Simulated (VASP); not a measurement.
A run of VASP 6.6.1 is set up as follows.

File INCAR:

```
SYSTEM = W
PREC = Accurate ; ENCUT = 400
EDIFF = 1E-6 ; ISMEAR = 1
SIGMA = 0.1 ; LREAL = .False.
LASPH = .True. ; NELM = 120
ALGO = Normal ; ISIF = 2
LWAVE = .False. ; LCHARG = .False.
LDIPOL = .True. ; IDIPOL = 3
DIPOL = 0.5 0.5 0.628 ; GGA = PE
NBANDS = 28 ; GGA_COMPAT = .False.
NELMDL = -8
```

KPOINTS

```
regular mesh
0
Gamma
  12 12 1
  0 0 0
```

The input POSCAR:

```
W
1.0
    2.8742890860      0.0000000043      0.0000000000
   -0.9580963242      2.7099057518      0.0000000000
    0.0000000000      0.0000000000     23.8328973579
W
3
Direct
    0.4994495500      0.5005504500      0.5381691621
    0.9993136739      0.0006863261      0.6292509003
    0.4992464798      0.5007535202      0.7160674366
```

Potentials or basis: VASP PAW PBE potentials, release 64 (W_sv).

Run with:

```console
$ cat potpaw_PBE.64/W_sv/POTCAR > POTCAR
$ mpirun -np 1 vasp_std > vasp.out
```

(1) What does it give for the largest force?

(2) Estimate the band gap on the k mesh.

Answers

(1) 0.708 eV/Å.

(2) zero (bands 21 and 22 overlap by 1.68 eV).

Caveat: spin-orbit coupling is left out, which moves the levels of the heavy elements.

The PBE single point behind this (3 atoms in its input) took 6.5 min of wall time on one MPI rank of Intel Xeon 8481C. The host was shared with other jobs.
